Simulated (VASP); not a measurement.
Write the native input for VASP 6.6.1 that does the following.

- Task: relaxation of cell and atoms
- Functional: PBE
- Potentials or basis: VASP PAW PBE potentials, release 64 (Mg, H)
- Cutoff: 600 eV
- k mesh: 12 × 12 × 6
- Occupations: gaussian, width 0.02 eV
- Spin: no spin polarisation
- Dipole correction: no
- Further INCAR settings: ALGO = Normal; EDIFF = 1e-07; IBRION = 2; EDIFFG = -0.01; NSW = 100; ISIF = 3

The structure of MgH2 lies in POSCAR:

```
MgH2
1.0
    3.0269155445      0.0000000000      0.0000000000
   -1.5134577722      2.6213857566      0.0000000000
    0.0000000000      0.0000000000      5.0774630635
Mg H
1 2
Direct
    0.0000000000      0.0000000000      0.0000000000
    0.3333333333      0.6666666667      0.1834998676
    0.6666666667      0.3333333333      0.8165001324
```

This cell differs from its parent crystal: atoms taken out.

The input as run:

INCAR

```
SYSTEM = MgH2
PREC = Accurate
ENCUT = 600
EDIFF = 1E-7
ISMEAR = 0
SIGMA = 0.02
LREAL = .False.
LASPH = .True.
NELM = 100
ALGO = Normal
ISIF = 3
LWAVE = .False.
LCHARG = .False.
GGA = PE
IBRION = 2
NSW = 100
EDIFFG = -0.01
```

KPOINTS

```
regular mesh
0
Gamma
  12 12 6
  0 0 0
```

Potentials or basis: VASP PAW PBE potentials, release 64 (Mg, H).

Command:

```sh
$ cat potpaw_PBE.64/Mg/POTCAR potpaw_PBE.64/H/POTCAR > POTCAR
$ mpirun -np 1 vasp_std > vasp.out
```

Results of the run:

| Item | Value |
| --- | --- |
| Relaxed volume | 13.33 Å³/atom |
| Relaxed cell | a = 3.016 Å, b = 3.016 Å, c = 5.076 Å, α = 90.00°, β = 90.00°, γ = 120.00° |
| Space group after relaxing (to 0.1 Å) | P-3m1 (No. 164) |
| Energy gained by relaxing | 0.2 meV/atom |
| Ionic steps | 3 |
| Pressure after relaxing | 0.0 GPa |
| Largest force after relaxing | 0.005 eV/Å |
| Band gap on the k mesh | 4.52 eV (least direct gap 4.89 eV) |

Caveat: the cell differs from its parent crystal (atoms taken out).

Wall time 25 s on 1 thread of Intel Xeon 8481C, on a shared host, peak memory 0.19 GiB.
